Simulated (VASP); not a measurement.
A run of VASP 6.6.1 is set up as follows.

File INCAR:

```
ALGO = Normal ; EDIFF = 1E-6
ENCUT = 520 ; GGA = PE
ISIF = 2 ; ISMEAR = -1
LASPH = True ; LCHARG = False
LREAL = False ; LWAVE = False
NBANDS = 12 ; NELM = 100
PREC = Accurate ; SIGMA = 0.03
```

Contents of KPOINTS:

```
k-points
0
Gamma
  12 12 12
```

POSCAR

```
Y
1.0
    0.0000000000      2.5528486571      2.5528486571
    2.5528486571      0.0000000000      2.5528486571
    2.5528486571      2.5528486571      0.0000000000
Y
1
Direct
    0.0000000000      0.0000000000      0.0000000000
```

Potentials or basis: VASP PAW PBE potentials, release 64 (Y_sv).

Command:

```bash
$ cat potpaw_PBE.64/Y_sv/POTCAR > POTCAR
$ mpirun -np 1 vasp_std > vasp.out
```

(1) Estimate the pressure.

Results:

(1) -1.1 GPa.

Timing: the PBE single point behind this took 22 s of wall time on one MPI rank of Intel Xeon Platinum 8259CL (Skylake/Cascade Lake). The host was shared with other jobs, which can slow a run.
